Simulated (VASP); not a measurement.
# Gd (Pm-3m) in VASP: single point with PBE

Aim: the single point of Gd with PBE.

Program: VASP 6.6.1. These are calculated values, not measurements. Logs are shortened: lines on timing, memory, paths and dates and some standing lists are left out, and cuts for length are marked.

**1. The cell of the first run**

It takes space group Pm-3m (No. 221, cubic). Conventional cell: a = 3.063 Å, b = 3.063 Å, c = 3.063 Å, α = 90.00°, β = 90.00°, γ = 90.00°. Within 4.0 Å of Gd (site symmetry m-3m) lie 6 Gd at 3.06 Å.

This isn't the form of Gd at room conditions, which is hcp.

**2. Single point, PBE**

File INCAR:

```
SYSTEM = Gd
ALGO = Normal ; EDIFF = 1E-6
ENCUT = 600 ; GGA = PE
GGA_COMPAT = .FALSE. ; ISIF = 2
ISMEAR = -1 ; LASPH = .TRUE.
LCHARG = .FALSE. ; LMAXMIX = 6
LREAL = .FALSE. ; LWAVE = .FALSE.
NBANDS = 15 ; NELM = 200
PREC = Accurate ; SIGMA = 0.13605693000000002
```

File KPOINTS:

```
k-points
0
G
  11 11 11
  0 0 0
```

File POSCAR:

```
Gd
1.0
    3.0627523046      0.0000000000      0.0000000000
    0.0000000000      3.0627523046      0.0000000000
    0.0000000000      0.0000000000      3.0627523046
Gd
1
Direct
    0.0000000000      0.0000000000      0.0000000000
```

Potentials or basis: VASP PAW PBE potentials, release 64 (Gd).

On the command line:

```bash
$ cat potpaw_PBE.64/Gd/POTCAR > POTCAR
$ mpirun -np 1 vasp_std > vasp.out
```

OUTCAR:

```text
SYSTEM = Gd
   EDIFF = 1E-6
   ENCUT = 600
   GGA = PE
   ISIF = 2
   ISMEAR = -1
   LASPH = .TRUE.
   LREAL = .FALSE.
   NELM = 200
   PREC = Accurate

 ion  position               nearest neighbor table
   1  0.000  0.000  0.000-

  LATTYP: Found a simple cubic cell.
 ALAT       =     3.0627523046

  Lattice vectors:

 A1 = (   3.0627523046,   0.0000000000,   0.0000000000)
 A2 = (   0.0000000000,   3.0627523046,   0.0000000000)
 A3 = (   0.0000000000,   0.0000000000,   3.0627523046)

Analysis of symmetry for initial positions (statically):
=====================================================================
 Subroutine PRICEL returns:
 Original cell was already a primitive cell.

 Routine SETGRP: Setting up the symmetry group for a
 simple cubic supercell.

 Subroutine GETGRP returns: Found 48 space group operations
 (whereof 48 operations were pure point group operations)
 out of a pool of 48 trial point group operations.

The static configuration has the point symmetry O_h .

Analysis of symmetry for dynamics (positions and initial velocities):
=====================================================================
 Subroutine PRICEL returns:
 Original cell was already a primitive cell.

 Routine SETGRP: Setting up the symmetry group for a
 simple cubic supercell.

 Subroutine GETGRP returns: Found 48 space group operations
 (whereof 48 operations were pure point group operations)
 out of a pool of 48 trial point group operations.

The dynamic configuration has the point symmetry O_h .

 Subroutine INISYM returns: Found 48 space group operations
 (whereof 48 operations are pure point group operations),
 and found     1 'primitive' translations

----------------------------------------------------------------------------------------

                                     Primitive cell

  volume of cell :      28.7300

  direct lattice vectors                    reciprocal lattice vectors
     3.062752305  0.000000000  0.000000000     0.326503713  0.000000000  0.000000000
     0.000000000  3.062752305  0.000000000     0.000000000  0.326503713  0.000000000
     0.000000000  0.000000000  3.062752305     0.000000000  0.000000000  0.326503713

  length of vectors
     3.062752305  3.062752305  3.062752305     0.326503713  0.326503713  0.326503713

  position of ions in fractional coordinates (direct lattice)
     0.000000000  0.000000000  0.000000000

  ion indices of the primitive-cell ions
   primitive index   ion index
                 1           1

----------------------------------------------------------------------------------------

 KPOINTS: k-points

Automatic generation of k-mesh.
 Grid dimensions read from file:
 generate k-points for:   11   11   11

 Generating k-lattice:

  Cartesian coordinates                     Fractional coordinates (reciprocal lattice)
     0.029682156  0.000000000  0.000000000     0.090909091  0.000000000  0.000000000
     0.000000000  0.029682156  0.000000000     0.000000000  0.090909091  0.000000000
     0.000000000  0.000000000  0.029682156     0.000000000  0.000000000  0.090909091

  Length of vectors
     0.029682156  0.029682156  0.029682156

  Shift w.r.t. Gamma in fractional coordinates (k-lattice)
     0.000000000  0.000000000  0.000000000

 Subroutine IBZKPT returns following result:
 ===========================================

 Found     56 irreducible k-points:

 Following reciprocal coordinates:
            Coordinates               Weight
  0.000000  0.000000  0.000000      1.000000
  0.090909  0.000000  0.000000      6.000000
  0.181818  0.000000  0.000000      6.000000
  0.272727  0.000000  0.000000      6.000000
  0.363636  0.000000  0.000000      6.000000
  0.454545  0.000000  0.000000      6.000000
[... 16 lines left out ...]
  0.181818  0.090909  0.090909     24.000000
  0.272727  0.090909  0.090909     24.000000
 [... further k-points ...]
   k-points           NKPTS =     56   k-points in BZ     NKDIM =     56   number of bands    NBANDS=     15
   number of dos      NEDOS =    301   number of ions     NIONS =      1
   total plane-waves  NPLWV =  13824
   dimension x,y,z NGX =    24 NGY =   24 NGZ =   24
   dimension x,y,z NGXF=    48 NGYF=   48 NGZF=   48
   ions per type =               1
   NGX,Y,Z   is equivalent  to a cutoff of  13.03, 13.03, 13.03 a.u.
   NGXF,Y,Z  is equivalent  to a cutoff of  26.05, 26.05, 26.05 a.u.
 SYSTEM =  Gd
   PREC   = accura    normal or accurate (medium, high low for compatibility)
   ISTART =      0    job   : 0-new  1-cont  2-samecut
   ICHARG =      2    charge: 1-file 2-atom 10-const
   ISPIN  =      1    spin polarized calculation?
   LNONCOLLINEAR =      F non collinear calculations
   LSORBIT =      F    spin-orbit coupling
   LASPH  =      T    aspherical Exc in radial PAW
   ENCUT  =  600.0 eV  44.10 Ry    6.64 a.u.   6.12  6.12  6.12*2*pi/ulx,y,z
   NELM   =    200;   NELMIN=  2; NELMDL= -5     # of ELM steps
   EDIFF  = 0.1E-05   stopping-criterion for ELM
   LREAL  =      F    real-space projection
   EDIFFG = 0.1E-04   stopping-criterion for IOM
   NSW    =      0    number of steps for IOM
   IBRION =     -1    ionic relax: 0-MD 1-quasi-New 2-CG
   NFREE  =      0    steps in history (QN), initial steepest desc. (CG)
   ISIF   =      2    stress and relaxation
   ISYM   =      2    0-nonsym 1-usesym 2-fastsym
   POTIM  = 0.5000    time-step for ionic-motion
   TEBEG  =    0.0;   TEEND  =   0.0 temperature during run
   PSTRESS=    0.0 pullay stress
   NELECT =      18.0000    total number of electrons
   NUPDOWN=      -1.0000    fix difference up-down
   EMIN   =  10.00;   EMAX   =-10.00  energy-range for DOS
   EFERMI =   0.00;   METHOD = LEGACY
   ISMEAR =    -1;   SIGMA  =   0.14  broadening in eV -4-tet -1-fermi 0-gaus
   EFERMI_NEDOS =   21; number of points for ismear=-14 and -15
   IALGO  =     38    algorithm
   IMIX   =      4    mixing-type and parameters
     AMIX     =   0.40;   BMIX     =  1.00
     AMIX_MAG =   1.60;   BMIX_MAG =  1.00
  volume/ion in A,a.u.               =      28.73       193.88
  Fermi-wavevector in a.u.,A,eV,Ry     =   1.400835  2.647195 26.699256  1.962340
  Thomas-Fermi vector in A             =   2.523757
   LORBIT       =      0    0 simple, 1 ext, 2 COOP (PROOUT), +10 PAW based schemes
   GGA     = PE    functional components
   LHFCALC =     F    Hartree Fock is set to
   AEXX    =    0.0000 exact exchange contribution
   IVDW    =     0    specifies the selected vdW correction
   LEPSILON=     F    determine dielectric tensor
   LRPA    =     F    only Hartree local field effects (RPA)
 non-spin polarized calculation
  energy-cutoff  :      600.00
  volume of cell :       28.73
 maximum number of plane-waves:       977
   NGX = 13   NGY = 13   NGZ = 13

 number of electron      17.9999997 magnetization

 Free energy of the ion-electron system (eV)
  ---------------------------------------------------
  ext. energy  EPLUGINS =         0.00000000
  ---------------------------------------------------
  free energy    TOTEN  =        -4.56853928 eV

  energy without entropy =       -3.48797376  energy(sigma->0) =       -4.02825652

 E-fermi :   3.1951     XC(G=0): -10.5361

 val. band max:        3.1941178659   @ k =   0.4545   0.2727   0.0909
 cond. band min:       3.1960345615   @ k =   0.4545   0.4545   0.2727
 fundamental gap:      0.0019166956
 Fermi energy:         3.1950642725

 k-point     1 :       0.0000    0.0000    0.0000
  band No.  band energies     occupation
      1     -39.2273      2.00000
      2     -16.4383      2.00000
      3     -16.4383      2.00000
      4     -16.4383      2.00000
      5      -0.8652      2.00000
      6       2.8852      1.81394
      7       2.8852      1.81394
      8       3.0847      1.38463
      9       3.0847      1.38463
     10       3.0847      1.38463
     11       3.2421      0.82897
     12       3.2421      0.82897
     13       3.2421      0.82897
     14       3.3362      0.52331
     15      11.4140      0.00000

 k-point     2 :       0.0909    0.0000    0.0000
  band No.  band energies     occupation
      1     -39.2140      2.00000
      2     -16.5969      2.00000
      3     -16.4248      2.00000
      4     -16.4248      2.00000
      5      -0.6388      2.00000
      6       2.8815      1.81853
      7       2.9659      1.68694
      8       3.0929      1.35867
      9       3.0929      1.35867
     10       3.1440      1.18558
     11       3.2495      0.80255
     12       3.2495      0.80255
     13       3.3313      0.53739
     14       3.3953      0.37332
     15      10.8687      0.00000

 k-point     3 :       0.1818    0.0000    0.0000
  band No.  band energies     occupation
      1     -39.1781      2.00000
      2     -17.0018      2.00000
      3     -16.3885      2.00000
      4     -16.3885      2.00000
      5      -0.0572      2.00000
      6       2.8760      1.82508
      7       3.0138      1.58246
      8       3.1136      1.29091
      9       3.1136      1.29091
     10       3.2744      0.71650
     11       3.2744      0.71650
     12       3.3042      0.61912
     13       3.3182      0.57605
     14       3.9863      0.00594
     15       9.7674      0.00000

 k-point     4 :       0.2727    0.0000    0.0000
  band No.  band energies     occupation
      1     -39.1305      2.00000
      2     -17.4934      2.00000
      3     -16.3405      2.00000
      4     -16.3405      2.00000
      5       0.6937      2.00000
      6       2.8721      1.82959
      7       3.0017      1.61096
      8       3.1364      1.21242
      9       3.1364      1.21242
     10       3.3013      0.62843
     11       3.3209      0.56786
     12       3.3209      0.56786
     13       3.5255      0.16207
     14       4.7441      0.00002
     15       8.6826      0.00000
[... 307 lines left out ...]
 k-point    22 :       0.0909    0.0909    0.0909
  band No.  band energies     occupation
      1     -39.1875      2.00000
      2     -16.5912      2.00000
      3     -16.5568      2.00000
      4     -16.5568      2.00000
      5      -0.1860      2.00000
      6       2.9618      1.69487
      7       2.9618      1.69487
      8       3.1052      1.31890
      9       3.1134      1.29131
     10       3.1134      1.29131
     11       3.2018      0.97536
     12       3.3211      0.56748
     13       3.6239      0.08202
     14       3.6239      0.08202
     15      10.0761      0.00000

 k-point    23 :       0.1818    0.0909    0.0909
  band No.  band energies     occupation
      1     -39.1518      2.00000
      2     -16.9705      2.00000
      3     -16.5390      2.00000
      4     -16.5189      2.00000
      5       0.3885      2.00000
      6       2.9290      1.75217
      7       3.0249      1.55481
      8       3.0874      1.37615
      9       3.1171      1.27890
     10       3.1555      1.14433
     11       3.2024      0.97294
     12       3.3075      0.60878
     13       3.7979      0.02354
     14       4.2578      0.00081
     15       9.1360      0.00000

 k-point    24 :       0.2727    0.0909    0.0909
  band No.  band energies     occupation
      1     -39.1045      2.00000
      2     -17.4568      2.00000
      3     -16.4880      2.00000
      4     -16.4687      2.00000
      5       1.1146      2.00000
      6       2.8983      1.79703
      7       3.0139      1.58211
      8       3.1143      1.28823
      9       3.1270      1.24509
     10       3.2197      0.90986
     11       3.2411      0.83259
     12       3.2937      0.65268
     13       4.0393      0.00403
     14       4.9029      0.00001
     15       8.2060      0.00000

 [... further k-points ...]

------------------------ aborting loop because EDIFF is reached ----------------------------------------

  FORCE on cell =-STRESS in cart. coord.  units (eV):
  Direction    XX          YY          ZZ          XY          YZ          ZX
  --------------------------------------------------------------------------------------
  -------------------------------------------------------------------------------------
  Total        0.0042807      0.0042807      0.0042807     -0.0000000      0.0000000     -0.0000000
  in kB        0.2387225      0.2387225      0.2387225     -0.0000000      0.0000000     -0.0000000
  external PRESSURE =       0.2387225 kB  Pullay stress =       0.0000000 kB

 VOLUME and BASIS-vectors are now :
 -----------------------------------------------------------------------------
  energy-cutoff  :      600.00
  volume of cell :       28.73
      direct lattice vectors                 reciprocal lattice vectors
     3.062752305  0.000000000  0.000000000     0.326503713  0.000000000  0.000000000
     0.000000000  3.062752305  0.000000000     0.000000000  0.326503713  0.000000000
     0.000000000  0.000000000  3.062752305     0.000000000  0.000000000  0.326503713

 POSITION                                       TOTAL-FORCE (eV/Angst)
 -----------------------------------------------------------------------------------
      0.00000      0.00000      0.00000         0.000000      0.000000      0.000000
 -----------------------------------------------------------------------------------
    total drift:                                0.000000      0.000000      0.000000

  FREE ENERGIE OF THE ION-ELECTRON SYSTEM (eV)
  ---------------------------------------------------
  free  energy   TOTEN  =        -4.5685392849 eV

  energy  without entropy=       -3.4879737584  energy(sigma->0) =       -4.02825652
```

Wall time 52 s (1 thread of AMD EPYC (Zen 3), shared host); peak memory 0.14 GiB.

What came out:

```
Free energy            : -4.5685 eV
Pressure               : 0.0 GPa
Band gap on the k mesh : zero (bands 9 and 10 overlap by 0.13 eV)
```

Caveat: spin-orbit coupling is left out, which moves the levels of the heavy elements; the run has no spin polarisation; semilocal functionals describe open f shells poorly, which spoils levels, moments and volumes. Spin polarisation is off, so any magnetic state and its effect on volume and gap are missing.
